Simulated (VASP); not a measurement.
Write the native input for VASP 6.6.1 that does the following.

* Task: G0W0 quasiparticle levels
* Functional: PBEsol
* Potentials or basis: VASP PAW PBE potentials, release 64 (B_GW, P_GW)
* Cutoff: 500 eV
* k mesh: 6 × 6 × 6
* Occupations: gaussian, width 0.01 eV
* Spin: no spin polarisation
* Dipole correction: no
* GW scheme: G0W0
* GW iterations: 1
* Cutoff of the response function: 60
* Frequency points: 48
* Empty bands: 31
* Further INCAR settings: ALGO = EVGW0; EDIFF = 1e-08; NBANDS = 35

The system is BP.

```
B P
1.0
     0.00000    2.26832    2.26832
     2.26832    0.00000    2.26832
     2.26832    2.26832    0.00000
B P
1 1
Direct
  0.00000 0.00000 0.00000
  0.25000 0.25000 0.25000
```

One way to write it, as run:

POSCAR

```
BP
1.0
    0.0000000000      2.2683156689      2.2683156689
    2.2683156689      0.0000000000      2.2683156689
    2.2683156689      2.2683156689      0.0000000000
B P
1 1
Direct
    0.0000000000      0.0000000000      0.0000000000
    0.2500000000      0.2500000000      0.2500000000
```

INCAR.step1

```
SYSTEM = BP
ALGO     = Normal         ! electronic algorithm
EDIFF    = 1E-8           ! SCF threshold, eV
ENCUT    = 500            ! plane-wave cutoff, eV
GGA      = PS             ! functional
ISMEAR   = 0              ! smearing method
LASPH    = .True.         ! aspherical terms in the spheres
LCHARG   = .False.        ! write CHGCAR
LREAL    = .False.        ! projectors in reciprocal space
LWAVE    = .True.         ! write WAVECAR
NELM     = 80             ! most SCF steps
PREC     = Accurate       ! precision mode
SIGMA    = 0.01           ! smearing width, eV
```

INCAR.step2

```
SYSTEM = BP
ALGO     = Exact          ! electronic algorithm
EDIFF    = 1E-8           ! SCF threshold, eV
ENCUT    = 500            ! plane-wave cutoff, eV
GGA      = PS             ! functional
ISMEAR   = 0              ! smearing method
ISTART   = 1            
LASPH    = .True.         ! aspherical terms in the spheres
LCHARG   = .False.        ! write CHGCAR
LOPTICS  = .True.         ! frequency-dependent dielectric function
LREAL    = .False.        ! projectors in reciprocal space
LWAVE    = .True.         ! write WAVECAR
NBANDS   = 35             ! bands
NELM     = 1              ! most SCF steps
PREC     = Accurate       ! precision mode
SIGMA    = 0.01           ! smearing width, eV
```

INCAR.step3

```
SYSTEM = BP
ALGO     = EVGW0          ! electronic algorithm
EDIFF    = 1E-8           ! SCF threshold, eV
ENCUT    = 500            ! plane-wave cutoff, eV
ENCUTGW  = 60             ! cutoff of the response function
GGA      = PS             ! functional
ISMEAR   = 0              ! smearing method
ISTART   = 1            
LASPH    = .True.         ! aspherical terms in the spheres
LCHARG   = .False.        ! write CHGCAR
LREAL    = .False.        ! projectors in reciprocal space
LWAVE    = .False.        ! write WAVECAR
NBANDS   = 35             ! bands
NBANDSGW = 12           
NELMGW   = 1            
NOMEGA   = 48             ! frequency points
PREC     = Accurate       ! precision mode
PRECFOCK = Fast         
SIGMA    = 0.01           ! smearing width, eV
```

KPOINTS

```
k-points
0
Gamma
  6 6 6
  0 0 0
```

Potentials or basis: VASP PAW PBE potentials, release 64 (B_GW, P_GW).

Command:

```sh
$ cat potpaw_PBE.64/B_GW/POTCAR potpaw_PBE.64/P_GW/POTCAR > POTCAR
$ cp INCAR.step1 INCAR
$ mpirun -np 1 vasp_std > vasp.out
$ cp INCAR.step2 INCAR
$ mpirun -np 1 vasp_std > vasp.out
$ cp INCAR.step3 INCAR
$ mpirun -np 1 vasp_std > vasp.out
```

Results of the run:

* Band gap on the k mesh, mean-field level: 1.22 eV, indirect (least direct gap 3.36 eV)
* Quasiparticle gap: 1.70 eV
* Least direct quasiparticle gap: 4.13 eV

Caveat: bands, screening cutoff and mesh are small and nothing is extrapolated, so the quasiparticle values aren't converged.

Run time: 2.9 min on 1 thread of Intel Xeon 8259CL, with other jobs on the host, peak memory 0.29 GiB.
